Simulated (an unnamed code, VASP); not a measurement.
Ta2W in VASP and in the unnamed code

The input INCAR:

```
ALGO = Normal ; EDIFF = 1E-6
ENCUT = 520 ; GGA = PE
ISIF = 2 ; ISMEAR = 0
LASPH = True ; LCHARG = False
LREAL = False ; LWAVE = False
NBANDS = 25 ; NELM = 60
PREC = Accurate ; SIGMA = 0.1
```

KPOINTS

```
k-points
0
Gamma
  6 6 6
```

POSCAR

```
Ta2W
1.0
    0.0000000000      2.3377311000      6.8871124000
    1.6250491000      0.0000000000      6.8871124000
    1.6250491000      2.3377311000      0.0000000000
Ta W
2 1
Direct
    0.1633750000      0.1633750000      0.8366250000
    0.8366250000      0.8366250000      0.1633750000
    0.5000000000      0.5000000000      0.5000000000
```

Input for the unnamed code:

```yaml
crystal:
  lattice:
    - [0.0, 2.3377311, 6.8871124]
    - [1.6250491, 0.0, 6.8871124]
    - [1.6250491, 2.3377311, 0.0]
  atoms:
    - { symbol: Ta, position: [0.163375, 0.163375, 0.836625] }
    - { symbol: Ta, position: [0.836625, 0.836625, 0.163375] }
    - { symbol: W, position: [0.5, 0.5, 0.5] }
basis:
  ecutwfc: 420
kpoints:
  mp_grid: { grid: [6, 6, 6] }
hamiltonian:
  xc: pbe
scf:
  occupations: { method: gaussian, width: 0.1 }
  lower_state_search: "off"
output:
  forces: true
  stress: true
  eigenvalues: true
```

Alike in both runs: task single point; functional PBE; k mesh 6 × 6 × 6; occupations gaussian, width 0.1 eV; no spin polarisation.

|  | VASP | unnamed code |
| --- | --- | --- |
| version | VASP 6.6.1 | unnamed code |
| potentials or method | VASP PAW PBE potentials, release 64 (Ta_pv, W_sv) | scalar-relativistic, plane waves, PAW |
| plane-wave cutoff (eV) | 520 | 420 |
| valence electrons in the cell | 36 | 40 |

The unnamed code gave:

```
gap on the k mesh at the Fermi level (eV)                     : none
pressure (GPa)                                                : 0.6
traceless stress, the component that is largest in VASP (GPa) : -0.87
rms of the force components (eV/Å)                            : 0.071
```

Which values does VASP return?

gap on the k mesh at the Fermi level (eV): none; pressure (GPa): 0.8; traceless stress, the component that is largest in VASP (GPa): -0.87; rms of the force components (eV/Å): 0.066.

Atom by atom the forces differ by 0.005 eV/Å (rms over components). A gap of «none» marks a metal or a gap that the smearing closes. VASP's potentials hold 36 valence electrons a cell and the unnamed code's 40, so a difference there can come from the potentials and not from the codes.

The k mesh is coarse, so the values compare programs but aren't converged. Spin-orbit coupling is off throughout.

How long it took:

- unnamed code: 1.7 s of wall time on 1 thread of an Intel Xeon 6975P-C (Granite Rapids), started by `dft run input.yaml --threads 1 --pin off --max-ram 3072MiB --backend cpu --events-out ev --progress --plain --runs-dir out`.

Each run was timed once on a shared host, so it is rough. A run may also have computed things that aren't shown. The unnamed code was a development build. These times show the scale of the cost.
